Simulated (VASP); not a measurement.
Write the native input for VASP 6.6.1 that does the following.

| Property | Result |
| --- | --- |
| Task | relaxation of shape and atoms at fixed volume |
| Functional | PBE |
| Potentials or basis | VASP PAW PBE potentials, release 64 (Mn_sv, O) |
| Cutoff | 700 eV |
| k mesh | 10 × 10 × 6 |
| Occupations | gaussian, width 0.05 eV |
| Spin | collinear spin |
| Starting moments | [3.15, -0.15, -0.15] μB |
| Hubbard terms | Mn d U = 3.9 eV |
| Dipole correction | no |
| Further INCAR settings | ALGO = Normal; EDIFF = 1e-07; IBRION = 2; EDIFFG = -0.04; NSW = 60; ISIF = 4 |

The structure of MnO2 lies in POSCAR:

```
MnO2
1.0
    2.9762505356      0.0000000000      0.0000000000
   -1.4881252678      2.5775085719      0.0000000000
    0.0000000000      0.0000000000      4.7026926472
Mn O
1 2
Direct
    0.0000000000      0.0000000000      0.0000000000
    0.3333333333      0.6666666667      0.2071198713
    0.6666666667      0.3333333333      0.7928801287
```

One way to write it, as run:

INCAR

```
PREC = Accurate
ENCUT = 700
EDIFF = 1E-7
ISMEAR = 0
SIGMA = 0.05
LREAL = F
LASPH = T
NELM = 200
ALGO = Normal
ISIF = 4
LWAVE = F
LCHARG = F
ISPIN = 2
MAGMOM = 3.15 -0.15 -0.15
LORBIT = 11
LMAXMIX = 4
LDAU = T
LDAUTYPE = 2
LDAUL = 2 -1
LDAUU = 3.9 0
LDAUJ = 0 0
LDAUPRINT = 1
GGA = PE
IBRION = 2
NSW = 60
EDIFFG = -0.04
GGA_COMPAT = F
NELMIN = 4
```

KPOINTS

```
regular mesh
0
Gamma
  10 10 6
```

Potentials or basis: VASP PAW PBE potentials, release 64 (Mn_sv, O).

The run is started by

```sh
$ cat potpaw_PBE.64/Mn_sv/POTCAR potpaw_PBE.64/O/POTCAR > POTCAR
$ mpirun -np 1 vasp_std > vasp.out
```

It gave:

```
Energy gained by relaxing                             : 29.1 meV/atom
Ionic steps                                           : 5
Pressure after relaxing                               : 0.0 GPa
Largest force after relaxing                          : 0.005 eV/Å
Band gap on the k mesh                                : 1.93 eV (least direct gap 2.10 eV)
Net moment                                            : 3.00 μB per cell
Site moments                                          : Mn +3.09; O -0.09 μB
Valence electrons inside the program's atomic spheres : Mn 12.71; O 5.00
```

Caveat: a cell with one magnetic atom can't hold antiferromagnetic order, which such compounds often take.

Run time: 4.6 min on 1 thread of Intel(R) Xeon(R) 6975P-C (Granite Rapids), on a shared host, peak memory 0.27 GiB.
